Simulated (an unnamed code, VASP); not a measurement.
# CdTe: VASP beside the unnamed code

```
Cd Te
1.0
     0.00000    3.44395    3.04502
     3.44395    0.00000    3.04502
     3.44395    3.44395    0.00000
Cd Te
1 1
Direct
  0.00000 0.00000 0.00000
  0.25000 0.25000 0.25000
```

Change from the starting cell: epitaxial_xy strain +5.0%.

Alike in both runs: task single point; functional HSE06; k mesh 4 × 4 × 4; no spin polarisation.

|  | VASP | unnamed code |
| --- | --- | --- |
| version | VASP 6.6.1 | unnamed code |
| potentials or method | VASP PAW PBE potentials, release 64 (Cd, Te) | plane waves, PAW |
| plane-wave cutoff (eV) | 520 | 420 |
| occupations | gaussian, width 0.01 eV | fixed |
| valence electrons in the cell | 18 | 36 |

```tsv
	VASP	unnamed code	unnamed code less VASP
gap on the k mesh at the Fermi level (eV)	1.11	1.19	+0.079
pressure (GPa)	-0.9	-0.9	0.00
traceless stress, the component that is largest in VASP (GPa)	1.25	1.25	0.000
```

VASP's potentials hold 18 valence electrons a cell and the unnamed code's 36, so a difference there can come from the potentials and not from the codes. The unnamed code's warnings: stress exchange threshold loose, stress scf threshold loose.

Neither program's run includes spin-orbit coupling.

Time and hardware:

|  | VASP | unnamed code |
| --- | --- | --- |
| wall time | not given | 10 s |
| run on | 1 core | 4 threads |
| processor | Intel Xeon Platinum 8488C (Sapphire Rapids) | Intel Xeon 6975P-C (Granite Rapids) |
| launch command | `mpirun -np 1 vasp_std > vasp.out` | `dft run input.yaml --threads 4 --pin off --max-ram 4608MiB --backend cpu --events-out ev --progress --plain --runs-dir out` |

Each run was timed once on a shared host, so it is rough. A run may also have computed things that aren't shown. The unnamed code was a development build. These times show the scale of the cost.
